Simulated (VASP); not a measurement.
# PtSe2 (P-3m1) in VASP: notebook, part 2 of 2

VASP 6.6.1.

## (3) Relaxation of cell and atoms, r2SCAN+U

Input file POSCAR:

```
PtSe2
1.0
    3.7240000000      0.0000000000      0.0000000000
   -1.8620000000      3.2250786037      0.0000000000
    0.0000000000      0.0000000000      5.0620000000
Pt Se
1 2
Direct
    0.0000000000      0.0000000000      0.0000000000
    0.6666666667      0.3333333333      0.7500000000
    0.3333333333      0.6666666667      0.2500000000
```

Input file INCAR.step1:

```
PREC = Accurate ; ENCUT = 600
ISMEAR = -1 ; SIGMA = 0.05
LREAL = False ; LASPH = True
NELM = 150 ; LMAXMIX = 4
LDAU = True ; LDAUTYPE = 2
LDAUL = 2 -1 ; LDAUU = 6 0
LDAUJ = 0 0 ; GGA = PE
ALGO = Normal ; EDIFF = 1E-4
LWAVE = True ; LCHARG = False
```

Input file INCAR.step2:

```
PREC = Accurate ; ENCUT = 600
EDIFF = 1E-6 ; ISMEAR = -1
SIGMA = 0.05 ; LREAL = False
LASPH = True ; NELM = 150
ALGO = Normal ; ISIF = 3
LWAVE = False ; LCHARG = False
LMAXMIX = 4 ; LDAU = True
LDAUTYPE = 2 ; LDAUL = 2 -1
LDAUU = 6 0 ; LDAUJ = 0 0
LDAUPRINT = 1 ; METAGGA = R2SCAN
LMIXTAU = True ; IBRION = 2
NSW = 60 ; EDIFFG = -0.01
ISTART = 1
```

Input file KPOINTS:

```
regular mesh
0
Gamma
  8 8 5
```

Potentials or basis: VASP PAW PBE potentials, release 64 (Pt, Se).

On the command line:

```sh
cat potpaw_PBE.64/Pt/POTCAR potpaw_PBE.64/Se/POTCAR > POTCAR
cp INCAR.step1 INCAR
mpirun -np 1 vasp_std > vasp.out
cp INCAR.step2 INCAR
mpirun -np 1 vasp_std > vasp.out
```

OUTCAR:

```text
PREC = Accurate
   ENCUT = 600
   EDIFF = 1E-6
   ISMEAR = -1
   LREAL = False
   LASPH = True
   NELM = 150
   ISIF = 3
   METAGGA = R2SCAN
   IBRION = 2
   NSW = 60
   EDIFFG = -0.01
   ISTART = 1

 ion  position               nearest neighbor table
   1  0.000  0.000  0.000-   2 2.49   3 2.49   2 2.49   3 2.49   2 2.49   3 2.49
   2  0.667  0.333  0.750-   1 2.49   1 2.49   1 2.49
   3  0.333  0.667  0.250-   1 2.49   1 2.49   1 2.49

  LATTYP: Found a hexagonal cell.
 ALAT       =     3.7240000000
 C/A-ratio  =     1.3592910849

  Lattice vectors:

 A1 = (   3.7240000000,   0.0000000000,   0.0000000000)
 A2 = (  -1.8620000000,   3.2250786037,   0.0000000000)
 A3 = (   0.0000000000,   0.0000000000,   5.0620000000)

Analysis of symmetry for initial positions (statically):
=====================================================================
 Subroutine PRICEL returns:
 Original cell was already a primitive cell.

 Routine SETGRP: Setting up the symmetry group for a
 hexagonal supercell.

 Subroutine GETGRP returns: Found 12 space group operations
 (whereof 12 operations were pure point group operations)
 out of a pool of 24 trial point group operations.

The static configuration has the point symmetry D_3d.

Analysis of symmetry for dynamics (positions and initial velocities):
=====================================================================
 Subroutine PRICEL returns:
 Original cell was already a primitive cell.

 Routine SETGRP: Setting up the symmetry group for a
 hexagonal supercell.

 Subroutine GETGRP returns: Found 12 space group operations
 (whereof 12 operations were pure point group operations)
 out of a pool of 24 trial point group operations.

The dynamic configuration has the point symmetry D_3d.

 Subroutine INISYM returns: Found 12 space group operations
 (whereof 12 operations are pure point group operations),
 and found     1 'primitive' translations

----------------------------------------------------------------------------------------

                                     Primitive cell

  volume of cell :      60.7956

  direct lattice vectors                    reciprocal lattice vectors
     3.724000000  0.000000000  0.000000000     0.268528464  0.155034981  0.000000000
    -1.862000000  3.225078604  0.000000000     0.000000000  0.310069962  0.000000000
     0.000000000  0.000000000  5.062000000     0.000000000  0.000000000  0.197550375

  length of vectors
     3.724000000  3.724000000  5.062000000     0.310069962  0.310069962  0.197550375

  position of ions in fractional coordinates (direct lattice)
     0.000000000  0.000000000  0.000000000
     0.666666667  0.333333333  0.750000000
     0.333333333  0.666666667  0.250000000

  ion indices of the primitive-cell ions
   primitive index   ion index
                 1           1
                 2           2
                 3           3

----------------------------------------------------------------------------------------

 KPOINTS: regular mesh
[... 126 lines left out ...]
  Direction    XX          YY          ZZ          XY          YZ          ZX
  --------------------------------------------------------------------------------------
  -------------------------------------------------------------------------------------
  Total        0.2080605      0.2080605      0.9470201      0.0000000      0.0000000      0.0000000
  in kB        5.4831256      5.4831256     24.9573045      0.0000000      0.0000000      0.0000000
  external PRESSURE =      11.9745185 kB  Pullay stress =       0.0000000 kB
[... 92 lines left out ...]
  FREE ENERGIE OF THE ION-ELECTRON SYSTEM (eV)
  ---------------------------------------------------
  free  energy   TOTEN  =       -77.5321961235 eV

  energy  without entropy=      -77.5263783249  energy(sigma->0) =      -77.52928722

 E-fermi :   5.2974     XC(G=0): -10.7978

 val. band max:        5.2644060605   @ k =   0.0000   0.0000   0.0000
 cond. band min:       5.4505572392   @ k =   0.0000   0.2500   0.4000
 fundamental gap:      0.1861511787
 Fermi energy:         5.2973961399

 k-point     1 :       0.0000    0.0000    0.0000
  band No.  band energies     occupation
      1     -10.4744      2.00000
      2      -8.1839      2.00000
      3      -2.4983      2.00000
      4      -1.7374      2.00000
      5      -1.7374      2.00000
      6      -0.2383      2.00000
      7      -0.2383      2.00000
      8       1.5885      2.00000
      9       4.5160      2.00000
     10       4.5160      2.00000
     11       5.2644      1.31843
     12       7.1221      0.00000
     13       7.1221      0.00000
     14      10.2724      0.00000
[... 403 lines left out ...]
      4      -1.7157      2.00000
      5      -0.8859      2.00000
      6      -0.4986      2.00000
      7       0.1223      2.00000
      8       0.4257      2.00000
      9       1.6853      2.00000
     10       2.5102      2.00000
     11       3.4848      2.00000
     12       5.6803      0.00094
     13       6.7483      0.00000
     14      10.8075      0.00000
     15      13.0477      0.00000

 [... further k-points ...]

[... ionic steps 4 to 9 ...]

--------------------------------------- Ionic step       10  -------------------------------------------

 number of electron      22.0000000 magnetization

------------------------ aborting loop because EDIFF is reached ----------------------------------------
[... 63 lines left out ...]
  FREE ENERGIE OF THE ION-ELECTRON SYSTEM (eV)
  ---------------------------------------------------
  free  energy   TOTEN  =       -77.5835348561 eV

  energy  without entropy=      -77.5834554455  energy(sigma->0) =      -77.58349515

atom =   1  type =  1  l = 2

 onsite density matrix

spin component  1

  0.8665 -0.0000 -0.0000  0.1178 -0.0000
 -0.0000  0.7866  0.0000  0.0000  0.1178
 -0.0000  0.0000  0.9496 -0.0000  0.0000
  0.1178  0.0000 -0.0000  0.7866 -0.0000
 -0.0000  0.1178  0.0000 -0.0000  0.8665

spin component  2

  0.8665 -0.0000 -0.0000  0.1178 -0.0000
 -0.0000  0.7866  0.0000  0.0000  0.1178
 -0.0000  0.0000  0.9496 -0.0000  0.0000
  0.1178  0.0000 -0.0000  0.7866 -0.0000
 -0.0000  0.1178  0.0000 -0.0000  0.8665

 occupancies and eigenvectors

  o =  0.7022  v = -0.5826  0.0001  0.0000  0.8128 -0.0001  0.0000  0.0000  0.0000  0.0000  0.0000      0.0000  0.0000  0.0000  0.0000  0.0000  0.0000  0.0000  0.0000  0.0000  0.0000
  o =  0.7022  v =  0.0000  0.0000  0.0000  0.0000  0.0000 -0.5826  0.0001  0.0000  0.8128 -0.0001      0.0000  0.0000  0.0000  0.0000  0.0000  0.0000  0.0000  0.0000  0.0000  0.0000
  o =  0.7022  v =  0.0001  0.8128  0.0000 -0.0001 -0.5826  0.0000  0.0000  0.0000  0.0000  0.0000      0.0000  0.0000  0.0000  0.0000  0.0000  0.0000  0.0000  0.0000  0.0000  0.0000
  o =  0.7022  v =  0.0000  0.0000  0.0000  0.0000  0.0000  0.0001  0.8128  0.0000 -0.0001 -0.5826      0.0000  0.0000  0.0000  0.0000  0.0000  0.0000  0.0000  0.0000  0.0000  0.0000
  o =  0.9496  v =  0.0000  0.0000  0.0000  0.0000  0.0000 -0.0000  0.0000 -1.0000 -0.0000  0.0000      0.0000  0.0000  0.0000  0.0000  0.0000  0.0000  0.0000  0.0000  0.0000  0.0000
  o =  0.9496  v = -0.0000  0.0000 -1.0000 -0.0000  0.0000  0.0000  0.0000  0.0000  0.0000  0.0000      0.0000  0.0000  0.0000  0.0000  0.0000  0.0000  0.0000  0.0000  0.0000  0.0000
  o =  0.9510  v =  0.8128  0.0001  0.0000  0.5826  0.0001  0.0000  0.0000  0.0000  0.0000  0.0000      0.0000  0.0000  0.0000  0.0000  0.0000  0.0000  0.0000  0.0000  0.0000  0.0000
  o =  0.9510  v =  0.0000  0.0000  0.0000  0.0000  0.0000  0.8128  0.0001  0.0000  0.5826  0.0001      0.0000  0.0000  0.0000  0.0000  0.0000  0.0000  0.0000  0.0000  0.0000  0.0000
  o =  0.9510  v =  0.0001 -0.5826 -0.0000  0.0001 -0.8128  0.0000  0.0000  0.0000  0.0000  0.0000      0.0000  0.0000  0.0000  0.0000  0.0000  0.0000  0.0000  0.0000  0.0000  0.0000
  o =  0.9510  v =  0.0000  0.0000  0.0000  0.0000  0.0000  0.0001 -0.5826 -0.0000  0.0001 -0.8128      0.0000  0.0000  0.0000  0.0000  0.0000  0.0000  0.0000  0.0000  0.0000  0.0000

--------------------------------------- Ionic step       12  -------------------------------------------

 number of electron      22.0000001 magnetization

 Free energy of the ion-electron system (eV)
  ---------------------------------------------------
  ext. energy  EPLUGINS =         0.00000000
  ---------------------------------------------------
  free energy    TOTEN  =       -77.58716146 eV

  energy without entropy =      -77.58710226  energy(sigma->0) =      -77.58713186

 E-fermi :   4.4616     XC(G=0): -10.3177

 val. band max:        4.1440533352   @ k =   0.1250  -0.0000   0.0000
 cond. band min:       4.7828936410   @ k =   0.0000   0.2500   0.4000
 fundamental gap:      0.6388403058
 Fermi energy:         4.4615759410

 k-point     1 :       0.0000    0.0000    0.0000
  band No.  band energies     occupation
      1     -11.0934      2.00000
      2      -8.9950      2.00000
      3      -3.0386      2.00000
      4      -2.4784      2.00000
      5      -2.4784      2.00000
      6      -0.9700      2.00000
      7      -0.9700      2.00000
      8       1.0656      2.00000
      9       3.7950      2.00000
     10       3.7950      2.00000
     11       4.0674      1.99925
     12       6.6281      0.00000
     13       6.6281      0.00000
     14       9.3451      0.00000
[... 445 lines left out ...]
  FREE ENERGIE OF THE ION-ELECTRON SYSTEM (eV)
  ---------------------------------------------------
  free  energy   TOTEN  =       -77.5871614601 eV

  energy  without entropy=      -77.5871022586  energy(sigma->0) =      -77.58713186

 reached required accuracy - stopping structural energy minimisation
```

Wall time 12 min (1 thread of Intel Xeon 6975P-C (Granite Rapids), shared host); peak memory 0.24 GiB.

Results:

| Property | Result |
| --- | --- |
| Free energy | -77.5872 eV |
| Relaxed volume | 23.14 Å³/atom |
| Relaxed cell | a = 3.662 Å, b = 3.662 Å, c = 5.976 Å, α = 90.00°, β = 90.00°, γ = 120.00° |
| Space group after relaxing (to 0.1 Å) | P-3m1 (No. 164) |
| Energy gained by relaxing | 20.2 meV/atom |
| Ionic steps | 12 |
| Pressure after relaxing | 0.0 GPa |
| Largest force after relaxing | 0.005 eV/Å |
| Band gap on the k mesh | 0.64 eV (least direct gap 1.12 eV) |

Forces in eV/Å, atoms in the order of the input:
```
Pt   0.000  0.000  0.000
Se   0.000  0.000  0.005
Se   0.000  0.000 -0.005
```

Step by step:
```tsv
step	energy change (eV)	largest force (eV/Å)	pressure (GPa)	volume (Å³)
1	0.0000	0.1120	1.20	60.80
2	-0.0043	0.2190	-1.39	62.14
3	-0.0056	0.1111	-0.55	61.69
4	-0.0131	0.1628	-0.17	61.80
5	-0.0176	0.2420	0.47	61.94
6	-0.0254	0.2363	0.31	62.66
7	-0.0437	0.1990	0.06	64.79
8	-0.0583	0.0484	0.43	68.97
9	-0.0465	0.2431	-2.45	71.02
10	-0.0597	0.0986	-0.31	69.46
11	-0.0570	0.1861	0.58	69.30
12	-0.0606	0.0047	-0.03	69.41
```

Final structure:
```yaml
crystal:
  lattice:
    - [3.66228, 0.00000, 0.00000]
    - [-1.83114, 3.17163, 0.00000]
    - [0.00000, 0.00000, 5.97553]
  atoms:
    - { symbol: Pt, position: [0.00000, 0.00000, 0.00000] }
    - { symbol: Se, position: [0.66667, 0.33333, 0.77962] }
    - { symbol: Se, position: [0.33333, 0.66667, 0.22038] }
```

Eigenvalues of the final occupation matrices:
```
    site  spin  trace               eigenvalues
site 1 d     1   4.26  0.70 0.70 0.95 0.95 0.95
site 1 d     2   4.26  0.70 0.70 0.95 0.95 0.95
```

Caveat: a cell axis changed by over 15 % at a fixed basis, so the end point is rough; the PAW data sets were made with another functional, which shifts forces and pressure a little; spin-orbit coupling is left out, which moves the levels of the heavy elements. Zero-point motion and thermal expansion aren't in these numbers.
